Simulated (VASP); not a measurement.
# Pb (Fm-3m) in VASP: electric field gradients with PBE

Aim: the electric field gradients of Pb with PBE.

Everything below comes from runs of VASP 6.6.1. Logs are shortened: lines on timing, memory, paths and dates and some standing lists are left out, and cuts for length are marked.

### 1 The cell of the first run

The structure is cubic, space group Fm-3m (No. 225). The conventional cell has a = 4.950 Å, b = 4.950 Å, c = 4.950 Å, α = 90.00°, β = 90.00°, γ = 90.00°. Within 4.6 Å of Pb (site symmetry m-3m) lie 12 Pb at 3.50 Å.

### 2 Electric field gradients, PBE

The input, INCAR:

```
PREC     = Accurate       # precision mode
ENCUT    = 400            # plane-wave cutoff, eV
EDIFF    = 1E-8           # SCF threshold, eV
ISMEAR   = 0              # smearing method
SIGMA    = 0.05           # smearing width, eV
LREAL    = False          # projectors in reciprocal space
LASPH    = True           # aspherical terms in the spheres
NELM     = 120            # most SCF steps
ALGO     = Normal         # electronic algorithm
ISIF     = 2              # what is computed and relaxed
LWAVE    = False          # write WAVECAR
LCHARG   = False          # write CHGCAR
GGA      = PE             # functional
LEFG     = True         
NBANDS   = 13             # bands
GGA_COMPAT= False
```

The input, KPOINTS:

```
Automatic mesh
0
Gamma
  16 16 16
```

The input, POSCAR:

```
Pb
1.0
    0.0000000000      2.4750200000      2.4750200000
    2.4750200000      0.0000000000      2.4750200000
    2.4750200000      2.4750200000      0.0000000000
Pb
1
Direct
    0.0000000000      0.0000000000      0.0000000000
```

Potentials or basis: VASP PAW PBE potentials, release 64 (Pb_d).

The run is started by

```bash
> cat potpaw_PBE.64/Pb_d/POTCAR > POTCAR
> mpirun -np 1 vasp_std > vasp.out
```

OUTCAR:

```text
PREC = Accurate
   ENCUT = 400
   EDIFF = 1E-8
   ISMEAR = 0
   LREAL = False
   LASPH = True
   NELM = 120
   ISIF = 2
   GGA = PE

 ion  position               nearest neighbor table
   1  0.000  0.000  0.000-

  LATTYP: Found a face centered cubic cell.
 ALAT       =     4.9500400000

  Lattice vectors:

 A1 = (   0.0000000000,   2.4750200000,   2.4750200000)
 A2 = (   2.4750200000,   0.0000000000,   2.4750200000)
 A3 = (   2.4750200000,   2.4750200000,   0.0000000000)

Analysis of symmetry for initial positions (statically):
=====================================================================
 Subroutine PRICEL returns:
 Original cell was already a primitive cell.

 Routine SETGRP: Setting up the symmetry group for a
 face centered cubic supercell.

 Subroutine GETGRP returns: Found 48 space group operations
 (whereof 48 operations were pure point group operations)
 out of a pool of 48 trial point group operations.

The static configuration has the point symmetry O_h .

Analysis of symmetry for dynamics (positions and initial velocities):
=====================================================================
 Subroutine PRICEL returns:
 Original cell was already a primitive cell.

 Routine SETGRP: Setting up the symmetry group for a
 face centered cubic supercell.

 Subroutine GETGRP returns: Found 48 space group operations
 (whereof 48 operations were pure point group operations)
 out of a pool of 48 trial point group operations.

The dynamic configuration has the point symmetry O_h .

 Subroutine INISYM returns: Found 48 space group operations
 (whereof 48 operations are pure point group operations),
 and found     1 'primitive' translations

----------------------------------------------------------------------------------------

                                     Primitive cell

  volume of cell :      30.3226

  direct lattice vectors                    reciprocal lattice vectors
     0.000000000  2.475020000  2.475020000    -0.202018570  0.202018570  0.202018570
     2.475020000  0.000000000  2.475020000     0.202018570 -0.202018570  0.202018570
     2.475020000  2.475020000  0.000000000     0.202018570  0.202018570 -0.202018570

  length of vectors
     3.500206851  3.500206851  3.500206851     0.349906427  0.349906427  0.349906427

  position of ions in fractional coordinates (direct lattice)
     0.000000000  0.000000000  0.000000000

  ion indices of the primitive-cell ions
   primitive index   ion index
                 1           1

----------------------------------------------------------------------------------------

 KPOINTS: Automatic mesh

Automatic generation of k-mesh.
 Grid dimensions read from file:
 generate k-points for:   16   16   16

 Generating k-lattice:

  Cartesian coordinates                     Fractional coordinates (reciprocal lattice)
    -0.012626161  0.012626161  0.012626161     0.062500000  0.000000000  0.000000000
     0.012626161 -0.012626161  0.012626161     0.000000000  0.062500000  0.000000000
     0.012626161  0.012626161 -0.012626161     0.000000000  0.000000000  0.062500000

  Length of vectors
     0.021869152  0.021869152  0.021869152

  Shift w.r.t. Gamma in fractional coordinates (k-lattice)
     0.000000000  0.000000000  0.000000000

 Subroutine IBZKPT returns following result:
 ===========================================

 Found    145 irreducible k-points:

 Following reciprocal coordinates:
            Coordinates               Weight
  0.000000  0.000000  0.000000      1.000000
  0.062500  0.000000  0.000000      8.000000
  0.125000  0.000000  0.000000      8.000000
  0.187500  0.000000  0.000000      8.000000
  0.250000  0.000000  0.000000      8.000000
  0.312500  0.000000  0.000000      8.000000
[... 16 lines left out ...]
 -0.125000  0.062500  0.000000     24.000000
 -0.062500  0.062500  0.000000     12.000000
 [... further k-points ...]
   k-points           NKPTS =    145   k-points in BZ     NKDIM =    145   number of bands    NBANDS=     13
   number of dos      NEDOS =    301   number of ions     NIONS =      1
   total plane-waves  NPLWV =  13824
   dimension x,y,z NGX =    24 NGY =   24 NGZ =   24
   dimension x,y,z NGXF=    48 NGYF=   48 NGZF=   48
   ions per type =               1
   NGX,Y,Z   is equivalent  to a cutoff of  11.40, 11.40, 11.40 a.u.
   NGXF,Y,Z  is equivalent  to a cutoff of  22.80, 22.80, 22.80 a.u.
 SYSTEM =  unknown system
   PREC   = accura    normal or accurate (medium, high low for compatibility)
   ISTART =      0    job   : 0-new  1-cont  2-samecut
   ICHARG =      2    charge: 1-file 2-atom 10-const
   ISPIN  =      1    spin polarized calculation?
   LNONCOLLINEAR =      F non collinear calculations
   LSORBIT =      F    spin-orbit coupling
   LASPH  =      T    aspherical Exc in radial PAW
   ENCUT  =  400.0 eV  29.40 Ry    5.42 a.u.   5.71  5.71  5.71*2*pi/ulx,y,z
   NELM   =    120;   NELMIN=  2; NELMDL= -5     # of ELM steps
   EDIFF  = 0.1E-07   stopping-criterion for ELM
   LREAL  =      F    real-space projection
   EDIFFG = 0.1E-06   stopping-criterion for IOM
   NSW    =      0    number of steps for IOM
   IBRION =     -1    ionic relax: 0-MD 1-quasi-New 2-CG
   NFREE  =      0    steps in history (QN), initial steepest desc. (CG)
   ISIF   =      2    stress and relaxation
   ISYM   =      2    0-nonsym 1-usesym 2-fastsym
   POTIM  = 0.5000    time-step for ionic-motion
   TEBEG  =    0.0;   TEEND  =   0.0 temperature during run
   PSTRESS=    0.0 pullay stress
   NELECT =      14.0000    total number of electrons
   NUPDOWN=      -1.0000    fix difference up-down
   EMIN   =  10.00;   EMAX   =-10.00  energy-range for DOS
   EFERMI =   0.00;   METHOD = LEGACY
   ISMEAR =     0;   SIGMA  =   0.05  broadening in eV -4-tet -1-fermi 0-gaus
   EFERMI_NEDOS =   21; number of points for ismear=-14 and -15
   IALGO  =     38    algorithm
   IMIX   =      4    mixing-type and parameters
     AMIX     =   0.40;   BMIX     =  1.00
     AMIX_MAG =   1.60;   BMIX_MAG =  1.00
  volume/ion in A,a.u.               =      30.32       204.63
  Fermi-wavevector in a.u.,A,eV,Ry     =   1.265306  2.391081 21.782907  1.600999
  Thomas-Fermi vector in A             =   2.398566
   LORBIT       =      0    0 simple, 1 ext, 2 COOP (PROOUT), +10 PAW based schemes
   GGA     = PE    functional components
   LHFCALC =     F    Hartree Fock is set to
   AEXX    =    0.0000 exact exchange contribution
   IVDW    =     0    specifies the selected vdW correction
   LEPSILON=     F    determine dielectric tensor
   LRPA    =     F    only Hartree local field effects (RPA)
 non-spin polarized calculation
 Gauss-broadening in eV      SIGMA  =   0.05
  energy-cutoff  :      400.00
  volume of cell :       30.32
 maximum number of plane-waves:       568
   NGX = 11   NGY = 11   NGZ = 11

 number of electron      14.0000006 magnetization

 Free energy of the ion-electron system (eV)
  ---------------------------------------------------
  ext. energy  EPLUGINS =         0.00000000
  ---------------------------------------------------
  free energy    TOTEN  =        -3.55428209 eV

  energy without entropy =       -3.55368311  energy(sigma->0) =       -3.55398260

 E-fermi :   7.3598     XC(G=0): -10.1856

 val. band max:        7.3356268902   @ k =  -0.4375   0.3750   0.1875
 cond. band min:       7.3915908443   @ k =  -0.3125   0.3125   0.1250
 fundamental gap:      0.0559639541
 Fermi energy:         7.3597647906

 k-point     1 :       0.0000    0.0000    0.0000
  band No.  band energies     occupation
      1      -9.7932      2.00000
      2      -9.7932      2.00000
      3      -9.7932      2.00000
      4      -9.6533      2.00000
      5      -9.6533      2.00000
      6      -4.4732      2.00000
      7      14.6994      0.00000
      8      14.6994      0.00000
      9      14.6994      0.00000
     10      17.0450      0.00000
     11      18.6215      0.00000
     12      19.7660      0.00000
     13      19.7660      0.00000

 k-point     2 :       0.0625    0.0000    0.0000
  band No.  band energies     occupation
      1      -9.7933      2.00000
      2      -9.7875      2.00000
      3      -9.7875      2.00000
      4      -9.6537      2.00000
      5      -9.6537      2.00000
      6      -4.3980      2.00000
      7      13.7434      0.00000
      8      14.6035      0.00000
      9      14.6035      0.00000
     10      16.8536      0.00000
     11      19.0599      0.00000
[... 339 lines left out ...]
 k-point    24 :      -0.0625    0.0625    0.0000
  band No.  band energies     occupation
      1      -9.7959      2.00000
      2      -9.7805      2.00000
      3      -9.7743      2.00000
      4      -9.6600      2.00000
      5      -9.6480      2.00000
      6      -4.2726      2.00000
      7      12.8960      0.00000
      8      13.7373      0.00000
      9      14.7796      0.00000
     10      16.8354      0.00000
     11      19.2207      0.00000
     12      19.8511      0.00000
     13      20.5961      0.00000

 [... further k-points ...]
[... 5 lines left out ...]
  --------------------------------------------------------------------------------------
  -------------------------------------------------------------------------------------
  Total        0.4192570      0.4192570      0.4192570     -0.0000000      0.0000000      0.0000000
  in kB       22.1526051     22.1526051     22.1526051     -0.0000000      0.0000000      0.0000000
  external PRESSURE =      22.1526051 kB  Pullay stress =       0.0000000 kB

 VOLUME and BASIS-vectors are now :
 -----------------------------------------------------------------------------
  energy-cutoff  :      400.00
  volume of cell :       30.32
      direct lattice vectors                 reciprocal lattice vectors
     0.000000000  2.475020000  2.475020000    -0.202018570  0.202018570  0.202018570
     2.475020000  0.000000000  2.475020000     0.202018570 -0.202018570  0.202018570
     2.475020000  2.475020000  0.000000000     0.202018570  0.202018570 -0.202018570

 POSITION                                       TOTAL-FORCE (eV/Angst)
 -----------------------------------------------------------------------------------
      0.00000      0.00000      0.00000         0.000000     -0.000000     -0.000000
 -----------------------------------------------------------------------------------
    total drift:                               -0.000000      0.000000     -0.000000

  FREE ENERGIE OF THE ION-ELECTRON SYSTEM (eV)
  ---------------------------------------------------
  free  energy   TOTEN  =        -3.5542820948 eV

  energy  without entropy=       -3.5536831130  energy(sigma->0) =       -3.55398260

 Electric field gradients (V/A^2)
---------------------------------------------------------------------
 ion       V_xx      V_yy      V_zz      V_xy      V_xz      V_yz
---------------------------------------------------------------------
   1       0.000    -0.000    -0.000    -0.001    -0.001    -0.001
---------------------------------------------------------------------

 Electric field gradients after diagonalization (V/A^2)
 (convention: |V_zz| > |V_xx| > |V_yy|)
----------------------------------------------------------------------
 ion       V_xx      V_yy      V_zz     asymmetry (V_yy - V_xx)/ V_zz
----------------------------------------------------------------------
   1       0.001     0.001    -0.002       0.000
----------------------------------------------------------------------

           NMR quadrupolar parameters

 Cq : quadrupolar parameter    Cq=e*Q*V_zz/h
 eta: asymmetry parameters     (V_yy - V_xx)/ V_zz
 Q  : nuclear electric quadrupole moment in mb (millibarn)
----------------------------------------------------------------------
 ion       Cq(MHz)       eta       Q (mb)
----------------------------------------------------------------------
   1      -0.000       0.000       1.000
----------------------------------------------------------------------
```

Run time: 34 s. Hardware: 1 thread of Intel Xeon 8481C, shared host; peak memory 0.16 GiB.

What came out:

| Property | Result |
| --- | --- |
| Free energy | -3.5543 eV |
| Pressure | 2.2 GPa |
| Band gap on the k mesh | zero (bands 7 and 8 overlap by 9.11 eV) |
| Largest electric field gradient by atom | under 0.05 V/Å² on every atom |

Caveat: spin-orbit coupling is left out, which moves the levels of the heavy elements.

The gap in the log of VASP goes by the Fermi energy; the results here count the filled bands.